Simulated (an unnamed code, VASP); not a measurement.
## One calculation of Cs3Cu, two programs

```
Cs Cu
1.0
     6.46687    0.00000    0.00000
     0.00000    6.46687    0.00000
     0.00000    0.00000    6.46687
Cs Cu
3 1
Direct
  0.00000 0.50000 0.50000
  0.50000 0.00000 0.50000
  0.50000 0.50000 0.00000
  0.00000 0.00000 0.00000
```

Alike in both runs: functional PBE; k mesh 8 × 8 × 8; occupations gaussian, width 0.1 eV; no spin polarisation.

The unnamed code relaxed the structure, and its values are those at the end. VASP's run is a single point on that final structure, the one shown.

|  | VASP | unnamed code |
| --- | --- | --- |
| version | VASP 6.6.1 | unnamed code |
| potentials or method | VASP PAW PBE potentials, release 64 (Cs_sv, Cu) | scalar-relativistic, plane waves, PAW |
| plane-wave cutoff (eV) | 520 | 420 |
| valence electrons in the cell | 38 | 46 |

|  | VASP | unnamed code | unnamed code less VASP |
| --- | --- | --- | --- |
| gap on the k mesh at the Fermi level (eV) | none | none | - |
| pressure (GPa) | 0.0 | 0.0 | 0.00 |

A gap of «none» marks a metal or a gap that the smearing closes. VASP's potentials hold 38 valence electrons a cell and the unnamed code's 46, so a difference there can come from the potentials and not from the codes.

Spin-orbit coupling is off throughout.

Cost of the runs:

|  | unnamed code | VASP |
| --- | --- | --- |
| wall time | 45 s | not given |
| run on | 1 thread | 1 core |
| processor | Arm Neoverse V1 | AMD EPYC 9R45 (Zen 5) |
| launch command | `dft run input.yaml --threads 1 --pin off --max-ram 2560MiB --backend cpu --events-out ev --progress --plain --runs-dir out` | `mpirun -np 1 vasp_std > vasp.out` |

Each run was timed once on a host shared with other jobs, which can slow it. The unnamed code's time covers its whole relaxation, of 2 steps. The unnamed code was a development build. These times show the scale of the cost.
